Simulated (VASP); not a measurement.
Runs of VASP 6.6.1 on Na. The structure is that of space group Im-3m (No. 229), or close to it. The cells are those of the table. 

```csv
task,cell,gap on the mesh (eV),pressure (GPa)
single point,"a = 2.098 Å, angles 109.5°, 1 atom",none,(a)
single point,"a = 2.611 Å, angles 109.5°, 1 atom",none,47.9
relaxation of cell and atoms,"relaxed to 200 GPa from a = 2.206 Å, angles 109.5°, 1 atom",none,199.9
relaxation of cell and atoms,"relaxed to 400 GPa from a = 2.098 Å, angles 109.5°, 1 atom",none,400.0
single point,"a = 2.347 Å, angles 109.5°, 1 atom",none,120.9
single point,"a = 2.023 Å, angles 109.5°, 1 atom",none,403.8
```

Alike in all rows: level PBEsol; potentials or basis VASP PAW PBE potentials, release 64 (Na_pv); no spin polarisation; k mesh 22 × 22 × 22; cutoff (eV) 500; smearing gaussian 0.1 eV.

**Question.** Fill in the values left out.

**Answer.** (a) 302.7.

Caveats: the PAW data sets were made with another functional, which shifts forces and pressure a little; the cell stands under pressure (at least some runs); atoms lie so close that the PAW spheres overlap strongly, which falsifies energies and pressures (at least some runs); the cell is relaxed towards a set pressure, so the run minimises the enthalpy, not the energy (at least some runs).

A gap of «none» marks levels without a gap at the run's occupations.

Wall time of the runs: PBEsol single point (4 runs), 14 to 32 s each; PBEsol cell relaxation (2 runs), 27 to 29 s each. They ran on one MPI rank of Intel Xeon (Emerald Rapids) or Intel Xeon 8481C. Launch command: `mpirun -np 1 vasp_std > vasp.out`. This isn't a like-for-like benchmark. The hosts were shared with other jobs, which can slow a run.
